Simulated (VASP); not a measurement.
# BaH4 (C2/m) in VASP: notebook

Aim: see how the results for BaH4 move with the level of theory and the settings. Levels: PBE, RPBE. Tasks: single point.

All numbers are computed with VASP 6.6.1; they aren't measurements. Logs are shortened: lines on timing, memory, paths and dates and some standing lists are left out, and cuts for length are marked.

## Step 1: The cell of the first run

The typed cell holds 5 atoms: a = 4.219 Å, b = 4.219 Å, c = 4.217 Å, α = 117.01°, β = 117.01°, γ = 62.86°.

## Step 2: Single point, PBE

Input file INCAR:

```
PREC = Accurate
ENCUT = 500
EDIFF = 1E-6
ISMEAR = -4
SIGMA = 0.02
LREAL = F
LASPH = T
NELM = 120
ALGO = Normal
ISIF = 2
LWAVE = F
LCHARG = F
GGA = PE
NBANDS = 15
GGA_COMPAT = F
```

Input file KPOINTS:

```
regular mesh
0
Gamma
  6 6 6
```

Input file POSCAR:

```
BaH4
1.0
    3.5999989914     -2.1999815540      0.0012209790
    3.5999989914      2.1999815540      0.0012209790
   -2.2452935845      0.0000000000      3.5692120657
Ba H
1 4
Direct
    0.0000000000      0.0000000000      0.5000000000
    0.7384454154      0.7384454154      0.7615757802
    0.2615545846      0.2615545846      0.2384242198
    0.5389788952      0.5389788952      0.9626580765
    0.4610211048      0.4610211048      0.0373419235
```

Potentials or basis: VASP PAW PBE potentials, release 64 (Ba_sv, H).

Command:

```console
$ cat potpaw_PBE.64/Ba_sv/POTCAR potpaw_PBE.64/H/POTCAR > POTCAR
$ mpirun -np 1 vasp_std > vasp.out
```

OUTCAR:

```text
PREC = Accurate
   ENCUT = 500
   EDIFF = 1E-6
   ISMEAR = -4
   LREAL = F
   LASPH = T
   NELM = 120
   ISIF = 2
   GGA = PE

 ion  position               nearest neighbor table
   1  0.000  0.000  0.500-   2 2.64   3 2.64   2 2.64   2 2.64   3 2.64   3 2.64   3 2.65   2 2.65

   2  0.738  0.738  0.762-   1 2.64   1 2.64   1 2.64   1 2.65
   3  0.262  0.262  0.238-   1 2.64   1 2.64   1 2.64   1 2.65
   4  0.539  0.539  0.963-   5 0.78
   5  0.461  0.461  0.037-   4 0.78

  LATTYP: Found a base centered monoclinic cell.
 ALAT       =     7.1999983969
 B/A-ratio  =     0.6111061233
 C/A-ratio  =     0.5856538825
 COS(beta)  =    -0.5321884850

  Lattice vectors:

 A1 = (   3.5999989914,  -2.1999815540,   0.0012209790)
 A2 = (   3.5999989914,   2.1999815540,   0.0012209790)
 A3 = (  -2.2452935845,   0.0000000000,   3.5692120657)

Analysis of symmetry for initial positions (statically):
=====================================================================
 Subroutine PRICEL returns:
 Original cell was already a primitive cell.

 Routine SETGRP: Setting up the symmetry group for a
 base centered monoclinic supercell.

 Subroutine GETGRP returns: Found  4 space group operations
 (whereof  4 operations were pure point group operations)
 out of a pool of  4 trial point group operations.

The static configuration has the point symmetry C_2h.

Analysis of symmetry for dynamics (positions and initial velocities):
=====================================================================
 Subroutine PRICEL returns:
 Original cell was already a primitive cell.

 Routine SETGRP: Setting up the symmetry group for a
 base centered monoclinic supercell.

 Subroutine GETGRP returns: Found  4 space group operations
 (whereof  4 operations were pure point group operations)
 out of a pool of  4 trial point group operations.

The dynamic configuration has the point symmetry C_2h.

 Subroutine INISYM returns: Found  4 space group operations
 (whereof  4 operations are pure point group operations),
 and found     1 'primitive' translations

----------------------------------------------------------------------------------------

                                     Primitive cell

  volume of cell :      56.5479

  direct lattice vectors                    reciprocal lattice vectors
     3.599998991 -2.199981554  0.001220979     0.138859301 -0.227274633  0.087352584
     3.599998991  2.199981554  0.001220979     0.138859301  0.227274633  0.087352584
[... 109 lines left out ...]
   EFERMI_NEDOS =   21; number of points for ismear=-14 and -15
   IALGO  =     38    algorithm
   IMIX   =      4    mixing-type and parameters
     AMIX     =   0.40;   BMIX     =  1.00
     AMIX_MAG =   1.60;   BMIX_MAG =  1.00
  volume/ion in A,a.u.               =      11.31        76.32
  Fermi-wavevector in a.u.,A,eV,Ry     =   1.027966  1.942574 14.377465  1.056714
  Thomas-Fermi vector in A             =   2.161938
   LORBIT       =      0    0 simple, 1 ext, 2 COOP (PROOUT), +10 PAW based schemes
   GGA     = PE    functional components
   LHFCALC =     F    Hartree Fock is set to
   AEXX    =    0.0000 exact exchange contribution
   IVDW    =     0    specifies the selected vdW correction
   LEPSILON=     F    determine dielectric tensor
   LRPA    =     F    only Hartree local field effects (RPA)
 non-spin polarized calculation
 Fermi weights with tetrahedron method witout Bloechl corrections
  energy-cutoff  :      500.00
  volume of cell :       56.55
 maximum number of plane-waves:      1446
   NGX = 15   NGY = 15   NGZ = 15

 number of electron      14.0000000 magnetization

 Free energy of the ion-electron system (eV)
  ---------------------------------------------------
  ext. energy  EPLUGINS =         0.00000000
  ---------------------------------------------------
  free energy    TOTEN  =       -16.65378631 eV

  energy without entropy =      -16.65378631  energy(sigma->0) =      -16.65378631

 E-fermi :   1.1248     XC(G=0):  -8.9311

 val. band max:        1.0229076792   @ k =   0.0000   0.0000   0.0000
 cond. band min:       3.4829845226   @ k =  -0.0000  -0.0000   0.5000
 fundamental gap:      2.4600768434
 Fermi energy:         1.1248127647

 k-point     1 :       0.0000    0.0000    0.0000
  band No.  band energies     occupation
      1     -25.4557      2.00000
      2     -10.3921      2.00000
      3     -10.3913      2.00000
      4     -10.3435      2.00000
      5      -6.9246      2.00000
      6      -0.3603      2.00000
      7       1.0229      2.00000
      8       4.2092      0.00000
      9       4.2206      0.00000
     10       4.8098      0.00000
     11       6.5132      0.00000
     12       6.5365      0.00000
     13       6.8182      0.00000
     14       9.4929      0.00000
[... 401 lines left out ...]
      2     -11.0379      2.00000
      3     -10.5168      2.00000
      4     -10.5102      2.00000
      5      -6.1355      2.00000
      6      -0.6409      2.00000
      7      -0.2451      2.00000
      8       4.6066      0.00000
      9       4.7826      0.00000
     10       5.7738      0.00000
     11       7.1823      0.00000
     12       7.6128      0.00000
     13       9.3739      0.00000
     14      10.4465      0.00000
     15      11.2918      0.00000

 [... further k-points ...]

------------------------ aborting loop because EDIFF is reached ----------------------------------------

  FORCE on cell =-STRESS in cart. coord.  units (eV):
  Direction    XX          YY          ZZ          XY          YZ          ZX
  --------------------------------------------------------------------------------------
  -------------------------------------------------------------------------------------
  Total        1.8101473      1.8661527      1.8429820      0.0000000      0.0000000      0.0183260
  in kB       51.2870918     52.8739007     52.2174024      0.0000000      0.0000000      0.5192323
  external PRESSURE =      52.1261317 kB  Pullay stress =       0.0000000 kB

 VOLUME and BASIS-vectors are now :
 -----------------------------------------------------------------------------
  energy-cutoff  :      500.00
  volume of cell :       56.55
      direct lattice vectors                 reciprocal lattice vectors
     3.599998991 -2.199981554  0.001220979     0.138859301 -0.227274633  0.087352584
     3.599998991  2.199981554  0.001220979     0.138859301  0.227274633  0.087352584
    -2.245293585  0.000000000  3.569212066    -0.000095004  0.000000000  0.280114118

 POSITION                                       TOTAL-FORCE (eV/Angst)
 -----------------------------------------------------------------------------------
     -1.12265      0.00000      1.78461         0.000000      0.000000     -0.000000
      3.60684      0.00000      2.72003        -0.006834      0.000000      0.005917
      1.34786      0.00000      0.85163         0.006834      0.000000     -0.005917
      1.71920      0.00000      3.43725        -0.018674      0.000000      0.005442
      3.23551      0.00000      0.13441         0.018674      0.000000     -0.005442
 -----------------------------------------------------------------------------------
    total drift:                               -0.000000     -0.000000      0.000000

  FREE ENERGIE OF THE ION-ELECTRON SYSTEM (eV)
  ---------------------------------------------------
  free  energy   TOTEN  =       -16.6537863118 eV

  energy  without entropy=      -16.6537863118  energy(sigma->0) =      -16.65378631
```

OSZICAR:

```text
N       E                     dE             d eps       ncg     rms          rms(c)
DAV:   1     0.552977998383E+02    0.55298E+02   -0.59610E+03  2040   0.780E+02
DAV:   2    -0.146445831622E+02   -0.69942E+02   -0.65858E+02  3062   0.153E+02
DAV:   3    -0.175015914009E+02   -0.28570E+01   -0.28448E+01  2618   0.319E+01
DAV:   4    -0.175670115192E+02   -0.65420E-01   -0.65415E-01  2787   0.325E+00
DAV:   5    -0.175672514725E+02   -0.23995E-03   -0.23995E-03  2601   0.198E-01    0.699E+00
DAV:   6    -0.168429227706E+02    0.72433E+00   -0.32156E-01  2460   0.357E+00    0.396E+00
DAV:   7    -0.166450193839E+02    0.19790E+00   -0.51296E-01  2537   0.435E+00    0.837E-01
DAV:   8    -0.166533426609E+02   -0.83233E-02   -0.50074E-02  2159   0.142E+00    0.295E-01
DAV:   9    -0.166537601195E+02   -0.41746E-03   -0.25035E-03  2439   0.383E-01    0.170E-01
DAV:  10    -0.166537927655E+02   -0.32646E-04   -0.90735E-04  2320   0.222E-01    0.495E-02
DAV:  11    -0.166537872853E+02    0.54802E-05   -0.77976E-05  2663   0.505E-02    0.173E-02
DAV:  12    -0.166537888894E+02   -0.16041E-05   -0.13013E-05  2439   0.268E-02    0.127E-02
DAV:  13    -0.166537861721E+02    0.27174E-05   -0.57767E-06  2397   0.175E-02    0.944E-04
DAV:  14    -0.166537863118E+02   -0.13973E-06   -0.87318E-07  1577   0.514E-03
   1 F= -.16653786E+02 E0= -.16653786E+02  d E =0.000000E+00
```

stdout:

```text
POSCAR found type information on POSCAR BaH
 POSCAR found :  2 types and       5 ions
 scaLAPACK will be used
 LDA part: xc-table for (Slater+PW92), standard interpolation
 POSCAR, INCAR and KPOINTS ok, starting setup
 FFT: planning ... GRIDC
 FFT: planning ... GRID_SOFT
 FFT: planning ... GRID
 WAVECAR not read
 entering main loop
```

Wall time 59 s (1 thread of Intel Xeon (Emerald Rapids), shared host); peak memory 0.21 GiB.

What came out:

```
Free energy            : -16.6538 eV
Pressure               : 5.2 GPa
Largest force          : 0.019 eV/Å
Band gap on the k mesh : 2.46 eV (least direct gap 2.62 eV)
```

Forces in eV/Å, atoms in the order of the input:
```
Ba   0.000  0.000  0.000
H   -0.007  0.000  0.006
H    0.007  0.000 -0.006
H   -0.019  0.000  0.005
H    0.019  0.000 -0.005
```

Levels at points of the mesh, in eV from the valence-band top:
| k point | band 3 | band 4 | band 5 | band 6 | band 7 | band 8 | band 9 | band 10 | band 11 | band 12 |
| --- | --- | --- | --- | --- | --- | --- | --- | --- | --- | --- |
| (0.00, 0.00, 0.00) | -11.41 | -11.37 | -7.95 | -1.38 | 0.00 | 3.19 | 3.20 | 3.79 | 5.49 | 5.51 |
| (0.50, 0.00, 0.00) | -11.48 | -11.46 | -6.69 | -2.81 | -0.16 | 2.48 | 2.89 | 6.46 | 6.54 | 7.65 |
| (0.50, 0.50, 0.00) | -11.70 | -11.63 | -7.46 | -2.24 | -0.86 | 4.86 | 5.54 | 6.47 | 6.81 | 7.23 |
| (0.00, 0.00, 0.50) | -11.48 | -11.46 | -6.69 | -2.81 | -0.16 | 2.46 | 2.91 | 6.45 | 6.53 | 7.67 |
| (0.50, 0.00, 0.50) | -11.70 | -11.63 | -7.47 | -2.25 | -0.84 | 4.86 | 5.51 | 6.46 | 6.81 | 7.23 |
| (0.50, 0.50, 0.50) | -11.54 | -11.54 | -6.75 | -3.35 | -0.19 | 2.70 | 2.72 | 6.68 | 7.05 | 7.06 |

Caveat: the cell stands under pressure; spin-orbit coupling is left out, which moves the levels of the heavy elements. A k mesh can miss the band edges.

## Step 3: Single point, RPBE

This run uses another cell than the first one, of 12.85 Å³/atom.

Input file INCAR:

```
SYSTEM = BaH4
ALGO     = Normal         ! electronic algorithm
EDIFF    = 1E-6           ! SCF threshold, eV
ENCUT    = 500            ! plane-wave cutoff, eV
GGA      = RP             ! functional
GGA_COMPAT= .FALSE.      
ISIF     = 2              ! what is computed and relaxed
ISMEAR   = 0              ! smearing method
LASPH    = .TRUE.         ! aspherical terms in the spheres
LCHARG   = .FALSE.        ! write CHGCAR
LREAL    = .FALSE.        ! projectors in reciprocal space
LWAVE    = .FALSE.        ! write WAVECAR
NBANDS   = 15             ! bands
NELM     = 120            ! most SCF steps
PREC     = Accurate       ! precision mode
SIGMA    = 0.02           ! smearing width, eV
```

Input file KPOINTS:

```
k-points
0
G
  8 8 8
  0 0 0
```

Input file POSCAR:

```
BaH4
1.0
    3.7841377485     -2.2820829433     -0.0011282488
    3.7841377485      2.2820829433     -0.0011282488
   -2.3625183764      0.0000000000      3.7212393235
Ba H
1 4
Direct
    0.0000000000      0.0000000000      0.5000000000
    0.7415912572      0.7415912572      0.7599528174
    0.2584087428      0.2584087428      0.2400471826
    0.5386548712      0.5386548712      0.9685421304
    0.4613451288      0.4613451288      0.0314578696
```

Potentials or basis: VASP PAW PBE potentials, release 64 (Ba_sv, H).

Command:

```console
$ cat potpaw_PBE.64/Ba_sv/POTCAR potpaw_PBE.64/H/POTCAR > POTCAR
$ mpirun -np 1 vasp_std > vasp.out
```

Run time: 97 s. Hardware: 1 thread of Intel Xeon Platinum 8375C at 2.90GHz (Ice Lake), shared host; peak memory 0.27 GiB.

Results (log left out):

```yaml
Free_energy: -16.6280 eV
Pressure: 1.9 GPa
Largest_force: 0.293 eV/Å
Band_gap_on_the_k_mesh: 2.60 eV (least direct gap 3.01 eV)
```

Forces in eV/Å, atoms in the order of the input:
```
Ba   0.000  0.000  0.000
H   -0.001  0.000 -0.002
H    0.001  0.000  0.002
H   -0.280  0.000  0.084
H    0.280  0.000 -0.084
```

Stress tensor (GPa, compression positive):
```
1.52 0.00 0.15
0.00 2.08 0.00
0.15 0.00 2.01
```

Levels at points of the mesh, in eV from the valence-band top:
| k point | band 5 | band 6 | band 7 | band 8 | band 9 | band 10 |
| --- | --- | --- | --- | --- | --- | --- |
| (0.00, 0.00, 0.00) | -7.64 | -1.62 | 0.00 | 3.27 | 3.30 | 3.71 |
| (0.50, 0.00, 0.00) | -6.81 | -2.49 | -0.40 | 2.67 | 3.06 | 6.07 |
| (0.50, 0.50, 0.00) | -7.24 | -1.91 | -1.08 | 4.44 | 5.35 | 6.20 |
| (0.00, 0.00, 0.50) | -6.81 | -2.46 | -0.40 | 2.60 | 3.11 | 6.06 |
| (0.50, 0.00, 0.50) | -7.24 | -1.95 | -1.03 | 4.44 | 5.21 | 6.16 |
| (0.50, 0.50, 0.50) | -6.81 | -2.89 | -0.41 | 2.90 | 2.96 | 6.14 |

Caveat: the PAW data sets were made with another functional, which shifts forces and pressure a little; spin-orbit coupling is left out, which moves the levels of the heavy elements. A k mesh can miss the band edges.
